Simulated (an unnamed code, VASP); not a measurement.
**SiF: VASP beside the unnamed code**

```xyz
2
Lattice="1.3386 0.7728 3.8983 -1.3386 0.7728 3.8983 0.0000 -1.5457 3.8983" Properties=species:S:1:pos:R:3 pbc="T T T"
Si    0.0000    0.0000    5.8475
F     0.0000    0.0000    0.0000
```

Alike in both runs: functional PBE-based screened hybrid with a share of 0.25 of exact exchange and HFSCREEN = 0.3; k mesh 6 × 6 × 6; occupations fermi-dirac, width 0.05 eV; no spin polarisation.

```csv
,VASP,unnamed code
version,VASP 6.6.1,unnamed code
potentials or method,"VASP PAW PBE potentials, release 64 (Si, F)",unnamed-code PAW
plane-wave cutoff (eV),520,420
valence electrons in the cell,11,11
task,single point,band structure
```

```tsv
	VASP	unnamed code	unnamed code less VASP
gap on the k mesh at the Fermi level (eV)	none	none	-
pressure (GPa)	-2.9	-2.7	+0.17
traceless stress, the component that is largest in VASP (GPa)	-0.08	-0.16	-0.077
```

VASP's potentials were made for PBE, not for PBE-based screened hybrid. A gap of «none» marks a metal or a gap that the smearing closes. With one functional, cell and mesh, what is left measures potentials, basis and numerics.

The k mesh is coarse, so the values compare programs but aren't converged.

Run times:

|  | VASP | unnamed code |
| --- | --- | --- |
| wall time | not given | 75 s |
| run on | 1 core | 2 threads |
| processor | Intel Xeon 6975P-C (Granite Rapids) | AMD EPYC 7R13 (Zen 3) |
| GPUs | none | 1 NVIDIA H100 GPU |
| launch command | `mpirun -np 1 vasp_std > vasp.out` | not recorded |

Each run was timed once on a host shared with other jobs, which can slow it. A run may also have computed things that aren't shown. The unnamed code was a development build. These times show the scale of the cost.
